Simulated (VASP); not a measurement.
# Ag5SeS4Cl2 (Amm2) in VASP: relaxation of the atoms with LDA

Aim: the relaxation of the atoms of Ag5SeS4Cl2 with LDA.

Everything below comes from runs of VASP 6.6.1. Logs are shortened: lines on timing, memory, paths and dates and some standing lists are left out, and cuts for length are marked.

## Step 1: The cell of the first run

It takes space group Amm2 (No. 38, orthorhombic). Conventional cell: a = 7.596 Å, b = 11.425 Å, c = 6.416 Å, α = 90.00°, β = 90.00°, γ = 90.00°. Cl (site symmetry m) has 5 Ag at 2.64 to 3.10 Å within 3.5 Å. Ag (site symmetry 1) has 3 S at 2.59 to 3.04 Å and 2 Cl at 2.64 to 3.10 Å and 3 Ag at 3.35 to 3.48 Å within 3.5 Å. Within 3.4 Å of Ag (site symmetry mm2) lie 2 S at 2.61 Å and 2 Cl at 2.70 Å. S (site symmetry m) has 1 Se at 2.12 Å and 2 Ag at 2.59 Å within 2.8 Å. S (site symmetry m) has 1 Se at 2.12 Å and 3 Ag at 2.61 Å within 2.8 Å. Within 2.8 Å of Se (site symmetry mm2) lie 4 S at 2.12 Å.

## Step 2: Relaxation of the atoms, LDA

The input, INCAR:

```
PREC     = Accurate       # precision mode
ENCUT    = 520            # plane-wave cutoff, eV
EDIFF    = 1E-6           # SCF threshold, eV
ISMEAR   = 1              # smearing method
SIGMA    = 0.0572         # smearing width, eV
LREAL    = F              # projectors in reciprocal space
LASPH    = T              # aspherical terms in the spheres
NELM     = 60             # most SCF steps
ALGO     = Normal         # electronic algorithm
ISIF     = 2              # what is computed and relaxed
LWAVE    = F              # write WAVECAR
LCHARG   = F              # write CHGCAR
GGA      = CA             # functional
IBRION   = 2              # ionic algorithm
NSW      = 60             # ionic steps
EDIFFG   = -0.01          # ionic threshold
KPAR     = 4
```

The input, KPOINTS:

```
Automatic mesh
0
Gamma
  3 4 4
```

The input, POSCAR:

```
Ag5SeS4Cl2
1.0
   -7.5964000000      0.0000000000      0.0000000000
    0.0000000000      0.0000000000      6.4162870000
    0.0000000000      5.7124230000      3.2081440000
Cl Ag S Se
2 5 4 1
Direct
    0.5000000000      0.2900000000      0.6536000000
    0.5000000000      0.9436000000      0.3464000000
    0.7792000000      0.6816700000      0.3820200000
    0.2208000000      0.0636900000      0.6179800000
    0.2208000000      0.6816700000      0.3820200000
    0.7792000000      0.0636900000      0.6179800000
    0.5000000000      0.4020700000      0.0000000000
    0.0000000000      0.1118400000      0.2961200000
    0.0000000000      0.4079600000      0.7038800000
    0.7723000000      0.6499000000      0.0000000000
    0.2277000000      0.6499000000      0.0000000000
    0.0000000000      0.4602000000      0.0000000000
```

Potentials or basis: VASP PAW LDA potentials, release 64 (Cl, Ag, S, Se).

Started as:

```bash
$ cat potpaw_LDA.64/Cl/POTCAR potpaw_LDA.64/Ag/POTCAR potpaw_LDA.64/S/POTCAR potpaw_LDA.64/Se/POTCAR > POTCAR
$ mpirun -np 4 vasp_std > vasp.out
```

OUTCAR:

```text
PREC = Accurate
   ENCUT = 520
   EDIFF = 1E-6
   ISMEAR = 1
   LREAL = F
   LASPH = T
   NELM = 60
   ISIF = 2
   GGA = CA
   IBRION = 2
   NSW = 60
   EDIFFG = -0.01

 ion  position               nearest neighbor table
   1  0.500  0.290  0.654-   4 2.64   6 2.64   7 2.70   3 3.10   5 3.10
   2  0.500  0.944  0.346-   3 2.64   5 2.64   7 2.70   6 3.10   4 3.10
   3  0.779  0.682  0.382-   9 2.59  10 2.61   2 2.64   8 3.04   1 3.10   5 3.35   6 3.48   6 3.48

   4  0.221  0.064  0.618-   8 2.59  11 2.61   1 2.64   9 3.04   2 3.10   6 3.35   5 3.48   5 3.48

   5  0.221  0.682  0.382-   9 2.59  11 2.61   2 2.64   8 3.04   1 3.10   3 3.35   4 3.48   4 3.48

   6  0.779  0.064  0.618-   8 2.59  10 2.61   1 2.64   9 3.04   2 3.10   4 3.35   3 3.48   3 3.48

   7  0.500  0.402  0.000-  10 2.61  11 2.61   2 2.70   1 2.70
   8  0.000  0.112  0.296-  12 2.12   6 2.59   4 2.59   3 3.04   5 3.04
   9  0.000  0.408  0.704-  12 2.12   5 2.59   3 2.59   6 3.04   4 3.04
  10  0.772  0.650  0.000-  12 2.12   7 2.61   6 2.61   3 2.61
  11  0.228  0.650  0.000-  12 2.12   7 2.61   4 2.61   5 2.61
  12  0.000  0.460  0.000-  10 2.12  11 2.12   8 2.12   9 2.12

  LATTYP: Found a base centered orthorhombic cell.
 ALAT       =     6.4162870000
 B/A-ratio  =     1.7806008366
 C/A-ratio  =     1.1839245969

  Lattice vectors:

 A1 = (   0.0000000000,  -5.7124230000,   3.2081430000)
 A2 = (   0.0000000000,   5.7124230000,   3.2081440000)
 A3 = (  -7.5964000000,   0.0000000000,   0.0000000000)

Analysis of symmetry for initial positions (statically):
=====================================================================
 Subroutine PRICEL returns:
 Original cell was already a primitive cell.

 Routine SETGRP: Setting up the symmetry group for a
 base centered orthorhombic supercell.

 Subroutine GETGRP returns: Found  4 space group operations
 (whereof  4 operations were pure point group operations)
 out of a pool of  8 trial point group operations.

The static configuration has the point symmetry C_2v.

Analysis of symmetry for dynamics (positions and initial velocities):
=====================================================================
 Subroutine PRICEL returns:
 Original cell was already a primitive cell.

 Routine SETGRP: Setting up the symmetry group for a
 base centered orthorhombic supercell.

 Subroutine GETGRP returns: Found  4 space group operations
 (whereof  4 operations were pure point group operations)
 out of a pool of  8 trial point group operations.

The dynamic configuration has the point symmetry C_2v.

 Subroutine INISYM returns: Found  4 space group operations
 (whereof  4 operations are pure point group operations),
 and found     1 'primitive' translations

----------------------------------------------------------------------------------------

                                     Primitive cell

  volume of cell :     278.4274

  direct lattice vectors                    reciprocal lattice vectors
    -7.596400000  0.000000000  0.000000000    -0.131641304  0.000000000  0.000000000
     0.000000000  0.000000000  6.416287000     0.000000000 -0.087528546  0.155853378
     0.000000000  5.712423000  3.208144000     0.000000000  0.175057064  0.000000000

  length of vectors
     7.596400000  6.416287000  6.551638303     0.131641304  0.178749886  0.175057064

  position of ions in fractional coordinates (direct lattice)
     0.500000000  0.290000000  0.653600000
     0.500000000  0.943600000  0.346400000
     0.779200000  0.681670000  0.382020000
     0.220800000  0.063690000  0.617980000
     0.220800000  0.681670000  0.382020000
     0.779200000  0.063690000  0.617980000
     0.500000000  0.402070000  0.000000000
     0.000000000  0.111840000  0.296120000
     0.000000000  0.407960000  0.703880000
     0.772300000  0.649900000  0.000000000
     0.227700000  0.649900000  0.000000000
     0.000000000  0.460200000  0.000000000

  ion indices of the primitive-cell ions
   primitive index   ion index
                 1           1
                 2           2
                 3           3
                 4           4
                 5           5
                 6           6
                 7           7
                 8           8
                 9           9
                10          10
                11          11
                12          12

----------------------------------------------------------------------------------------

 KPOINTS: Automatic mesh

Automatic generation of k-mesh.
 Grid dimensions read from file:
 generate k-points for:    3    4    4

 Generating k-lattice:

  Cartesian coordinates                     Fractional coordinates (reciprocal lattice)
    -0.043880435  0.000000000  0.000000000     0.333333333  0.000000000  0.000000000
     0.000000000 -0.021882136  0.038963344     0.000000000  0.250000000 -0.000000000
     0.000000000  0.043764266  0.000000000     0.000000000  0.000000000  0.250000000

  Length of vectors
     0.043880435  0.044687471  0.043764266

  Shift w.r.t. Gamma in fractional coordinates (k-lattice)
     0.000000000  0.000000000  0.000000000

 Subroutine IBZKPT returns following result:
 ===========================================

 Found     14 irreducible k-points:

 Following reciprocal coordinates:
            Coordinates               Weight
  0.000000  0.000000  0.000000      1.000000
  0.333333  0.000000  0.000000      2.000000
  0.000000  0.250000  0.000000      4.000000
  0.333333  0.250000  0.000000      8.000000
  0.000000  0.500000  0.000000      2.000000
  0.333333  0.500000  0.000000      4.000000
  0.000000  0.000000  0.250000      2.000000
  0.333333  0.000000  0.250000      4.000000
  0.000000  0.500000  0.250000      2.000000
  0.333333  0.500000  0.250000      4.000000
  0.000000 -0.250000  0.250000      4.000000
  0.333333 -0.250000  0.250000      8.000000
  0.000000  0.000000  0.500000      1.000000
  0.333333  0.000000  0.500000      2.000000
   k-points           NKPTS =     14   k-points in BZ     NKDIM =     14   number of bands    NBANDS=     59
   number of dos      NEDOS =    301   number of ions     NIONS =     12
   total plane-waves  NPLWV = 134400
   dimension x,y,z NGX =    56 NGY =   48 NGZ =   50
   dimension x,y,z NGXF=   112 NGYF=   96 NGZF=  100
   ions per type =               2   5   4   1
   NGX,Y,Z   is equivalent  to a cutoff of  12.26, 12.44, 12.69 a.u.
   NGXF,Y,Z  is equivalent  to a cutoff of  24.51, 24.87, 25.37 a.u.
 SYSTEM =  unknown system
   PREC   = accura    normal or accurate (medium, high low for compatibility)
   ISTART =      0    job   : 0-new  1-cont  2-samecut
   ICHARG =      2    charge: 1-file 2-atom 10-const
   ISPIN  =      1    spin polarized calculation?
   LNONCOLLINEAR =      F non collinear calculations
   LSORBIT =      F    spin-orbit coupling
   LASPH  =      T    aspherical Exc in radial PAW
   ENCUT  =  520.0 eV  38.22 Ry    6.18 a.u.  14.12 11.93 12.18*2*pi/ulx,y,z
   NELM   =     60;   NELMIN=  2; NELMDL= -5     # of ELM steps
   EDIFF  = 0.1E-05   stopping-criterion for ELM
   LREAL  =      F    real-space projection
   EDIFFG = -.1E-01   stopping-criterion for IOM
   NSW    =     60    number of steps for IOM
   IBRION =      2    ionic relax: 0-MD 1-quasi-New 2-CG
   NFREE  =      1    steps in history (QN), initial steepest desc. (CG)
   ISIF   =      2    stress and relaxation
   ISYM   =      2    0-nonsym 1-usesym 2-fastsym
   POTIM  = 0.5000    time-step for ionic-motion
   TEBEG  =    0.0;   TEEND  =   0.0 temperature during run
   PSTRESS=    0.0 pullay stress
   NELECT =      99.0000    total number of electrons
   NUPDOWN=      -1.0000    fix difference up-down
   EMIN   =  10.00;   EMAX   =-10.00  energy-range for DOS
   EFERMI =   0.00;   METHOD = LEGACY
   ISMEAR =     1;   SIGMA  =   0.06  broadening in eV -4-tet -1-fermi 0-gaus
   EFERMI_NEDOS =   21; number of points for ismear=-14 and -15
   IALGO  =     38    algorithm
   IMIX   =      4    mixing-type and parameters
     AMIX     =   0.40;   BMIX     =  1.00
     AMIX_MAG =   1.60;   BMIX_MAG =  1.00
  volume/ion in A,a.u.               =      23.20       156.58
  Fermi-wavevector in a.u.,A,eV,Ry     =   1.159799  2.191702 18.301642  1.345133
  Thomas-Fermi vector in A             =   2.296388
   LORBIT       =      0    0 simple, 1 ext, 2 COOP (PROOUT), +10 PAW based schemes
   GGA     = CA    functional components
   LHFCALC =     F    Hartree Fock is set to
   AEXX    =    0.0000 exact exchange contribution
   IVDW    =     0    specifies the selected vdW correction
   LEPSILON=     F    determine dielectric tensor
   LRPA    =     F    only Hartree local field effects (RPA)
 conjugate gradient relaxation of ions
 non-spin polarized calculation
 Methfessel and Paxton  Order N= 1 SIGMA  =   0.06
  energy-cutoff  :      520.00
  volume of cell :      278.43
 maximum number of plane-waves:      7515
   NGX = 29   NGY = 23   NGZ = 25

--------------------------------------- Ionic step        1  -------------------------------------------

 number of electron      98.9999997 magnetization

 Free energy of the ion-electron system (eV)
  ---------------------------------------------------
  ext. energy  EPLUGINS =         0.00000000
  ---------------------------------------------------
  free energy    TOTEN  =       -44.77133035 eV

  energy without entropy =      -44.77058258  energy(sigma->0) =      -44.77108109

------------------------ aborting loop because EDIFF is reached ----------------------------------------

  FORCE on cell =-STRESS in cart. coord.  units (eV):
  Direction    XX          YY          ZZ          XY          YZ          ZX
  --------------------------------------------------------------------------------------
  -------------------------------------------------------------------------------------
  Total       -4.4422528     -3.4141385     -3.4805167      0.0000000     -0.0000003      0.0000000
  in kB      -25.5624150    -19.6462539    -20.0282190      0.0000000     -0.0000017      0.0000000
  external PRESSURE =     -21.7456293 kB  Pullay stress =       0.0000000 kB
[... 119 lines left out ...]
  FREE ENERGIE OF THE ION-ELECTRON SYSTEM (eV)
  ---------------------------------------------------
  free  energy   TOTEN  =       -46.2471910063 eV

  energy  without entropy=      -46.2456327428  energy(sigma->0) =      -46.24667159

[... ionic steps 4 to 29 ...]

--------------------------------------- Ionic step       30  -------------------------------------------

 number of electron      98.9999981 magnetization

------------------------ aborting loop because EDIFF is reached ----------------------------------------
[... 87 lines left out ...]
--------------------------------------- Ionic step       32  -------------------------------------------

 number of electron      98.9999980 magnetization

 Free energy of the ion-electron system (eV)
  ---------------------------------------------------
  ext. energy  EPLUGINS =         0.00000000
  ---------------------------------------------------
  free energy    TOTEN  =       -46.34706710 eV

  energy without entropy =      -46.34680381  energy(sigma->0) =      -46.34697934

 E-fermi :   3.4753     XC(G=0):  -9.8453

 val. band max:        3.4582695266   @ k =   0.3333   0.2500   0.0000
 cond. band min:       3.5184122413   @ k =   0.3333   0.5000   0.2500
 fundamental gap:      0.0601427148
 Fermi energy:         3.4752977493

 k-point     1 :       0.0000    0.0000    0.0000
  band No.  band energies     occupation
      1     -12.4152      2.00000
      2     -11.2124      2.00000
      3     -10.9656      2.00000
      4      -9.4805      2.00000
      5      -9.2653      2.00000
      6      -8.9251      2.00000
[... 896 lines left out ...]
  FREE ENERGIE OF THE ION-ELECTRON SYSTEM (eV)
  ---------------------------------------------------
  free  energy   TOTEN  =       -46.3470671020 eV

  energy  without entropy=      -46.3468038087  energy(sigma->0) =      -46.34697934

 reached required accuracy - stopping structural energy minimisation
```

Wall time 23 min (4 MPI ranks of Intel Xeon Platinum 8259CL at 2.50GHz (Skylake/Cascade Lake), shared host); peak memory 0.44 GiB.

What came out:

| Item | Value |
| --- | --- |
| Free energy | -46.3471 eV |
| Energy gained by relaxing | 131.3 meV/atom |
| Ionic steps | 32 |
| Pressure after relaxing | -5.0 GPa |
| Largest force after relaxing | 0.004 eV/Å |
| Band gap on the k mesh | zero (an odd number of electrons rules out a gap without spin polarisation) |

Forces on the atoms (eV/Å):
```
Cl   0.000  0.001 -0.003
Cl   0.000 -0.001 -0.003
Ag   0.001  0.000  0.001
Ag  -0.001  0.000  0.001
Ag  -0.001  0.000  0.001
Ag   0.001  0.000  0.001
Ag   0.000  0.000  0.004
S    0.000  0.000  0.000
S    0.000  0.000  0.000
S    0.001  0.000 -0.001
S   -0.001  0.000 -0.001
Se   0.000  0.000 -0.001
```

Stress tensor (GPa, compression positive):
```
-5.67  0.00  0.00
 0.00 -3.68  0.00
 0.00  0.00 -5.56
```

The path:
| step | energy change (eV) | largest force (eV/Å) | pressure (GPa) |
| --- | --- | --- | --- |
| 1 | 0.0000 | 3.3104 | -2.17 |
| 2 | -1.2759 | 1.1110 | -5.02 |
| 3 | -1.4759 | 0.3955 | -6.02 |
| 4 | -1.4774 | 0.3844 | -5.98 |
| 5 | -1.4773 | 0.3775 | -5.95 |
| 6 | -1.4978 | 0.1963 | -5.85 |
| 7 | -1.5162 | 0.2809 | -5.56 |
| 8 | -1.5310 | 0.2325 | -5.49 |
| 9 | -1.5522 | 0.1657 | -5.24 |
| 10 | -1.5661 | 0.0707 | -5.12 |
| 11 | -1.5678 | 0.0569 | -5.05 |
| 12 | -1.5696 | 0.0227 | -4.95 |
| 13 | -1.5696 | 0.0247 | -4.93 |
| 14 | -1.5702 | 0.0247 | -4.93 |
| 15 | -1.5708 | 0.0445 | -4.93 |
| 16 | -1.5711 | 0.0407 | -4.94 |
| 17 | -1.5717 | 0.0293 | -4.94 |
| 18 | -1.5714 | 0.0819 | -4.95 |
| 19 | -1.5718 | 0.0404 | -4.94 |
| 20 | -1.5723 | 0.0334 | -4.94 |
| 21 | -1.5731 | 0.0396 | -4.92 |
| 22 | -1.5725 | 0.0822 | -4.89 |
| 23 | -1.5733 | 0.0520 | -4.91 |
| 24 | -1.5739 | 0.0374 | -4.92 |
| 25 | -1.5747 | 0.0329 | -4.94 |
| 26 | -1.5752 | 0.0185 | -4.96 |
| 27 | -1.5754 | 0.0286 | -4.97 |
| 28 | -1.5754 | 0.0242 | -4.96 |
| 29 | -1.5756 | 0.0101 | -4.98 |
| 30 | -1.5757 | 0.0138 | -4.99 |
| 31 | -1.5757 | 0.0122 | -4.98 |
| 32 | -1.5757 | 0.0039 | -4.97 |

Final structure:
```cif
data_structure
_symmetry_space_group_name_H-M 'P 1'
_symmetry_Int_Tables_number 1
_cell_length_a 7.5964
_cell_length_b 6.4163
_cell_length_c 6.5516
_cell_angle_alpha 60.681
_cell_angle_beta 90.000
_cell_angle_gamma 90.000
_cell_volume 278.43
loop_
_atom_site_label
_atom_site_type_symbol
_atom_site_fract_x
_atom_site_fract_y
_atom_site_fract_z
_atom_site_occupancy
Cl1 Cl 0.50000 0.25821 0.68127 1
Cl2 Cl 0.50000 0.93948 0.31873 1
Ag1 Ag 0.78427 0.70273 0.35910 1
Ag2 Ag 0.21573 0.06184 0.64090 1
Ag3 Ag 0.21573 0.70273 0.35910 1
Ag4 Ag 0.78427 0.06184 0.64090 1
Ag5 Ag 0.50000 0.40584 0.00000 1
S1 S 0.00000 0.06782 0.36147 1
S2 S 0.00000 0.42929 0.63853 1
S3 S 0.74839 0.65955 0.00000 1
S4 S 0.25161 0.65955 0.00000 1
Se1 Se 0.00000 0.45731 0.00000 1
```

Levels at points of the mesh, in eV from the Fermi level:
| k point | band 46 | band 47 | band 48 | band 49 | band 50 | band 51 | band 52 | band 53 | band 54 | band 55 |
| --- | --- | --- | --- | --- | --- | --- | --- | --- | --- | --- |
| (0.00, 0.00, 0.00) | -0.92 | -0.84 | -0.51 | -0.46 | -0.28 | 1.07 | 1.37 | 1.73 | 1.88 | 3.69 |
| (0.00, 0.50, 0.00) | -1.09 | -0.88 | -0.78 | -0.44 | -0.07 | 1.08 | 1.50 | 2.09 | 3.04 | 3.33 |
| (0.00, 0.00, 0.50) | -0.88 | -0.67 | -0.53 | -0.17 | -0.05 | 0.98 | 1.43 | 2.04 | 3.24 | 3.36 |

Caveat: an odd number of electrons without spin polarisation forces a metal; a magnetic or distorted state may lie lower.

The gap in the log of VASP goes by the Fermi energy; the results here count the filled bands.